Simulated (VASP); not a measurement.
ZnIr, 2 atoms in the cell. Symmetry: P-6m2, No. 187, hexagonal system. The conventional cell has a = 2.777 Å, b = 2.777 Å, c = 4.164 Å, α = 90.00°, β = 90.00°, γ = 120.00°. Within 3.5 Å of Ir (site symmetry -6m2) lie 6 Zn at 2.63 Å and 6 Ir at 2.78 Å. Zn (site symmetry -6m2) has 6 Ir at 2.63 Å and 6 Zn at 2.78 Å within 3.5 Å. 

```yaml
Program: VASP 6.6.1
Task: single point
Functional: PBEsol
Potentials_or_basis: VASP PAW PBE potentials, release 64 (Ir, Zn)
Cutoff: 500 eV
k_mesh: 14 × 14 × 8
Occupations: fermi-dirac, width 0.02 eV
Spin: no spin polarisation
Dipole_correction: no
Further_INCAR_settings: ALGO = Normal; EDIFF = 1e-06; NBANDS = 18
```

Potentials or basis: VASP PAW PBE potentials, release 64 (Ir, Zn).

Launch:

```console
$ cat potpaw_PBE.64/Ir/POTCAR potpaw_PBE.64/Zn/POTCAR > POTCAR
$ mpirun -np 1 vasp_std > vasp.out
```

Hardware: 1 thread of Intel Xeon 8481C (shared host).

Task: How long does it take, and how much memory?

Result: Wall time 31 s on 1 thread of Intel Xeon 8481C, with other jobs on the host, peak memory 0.18 GiB. Counts: scf iterations 12, k points 120.
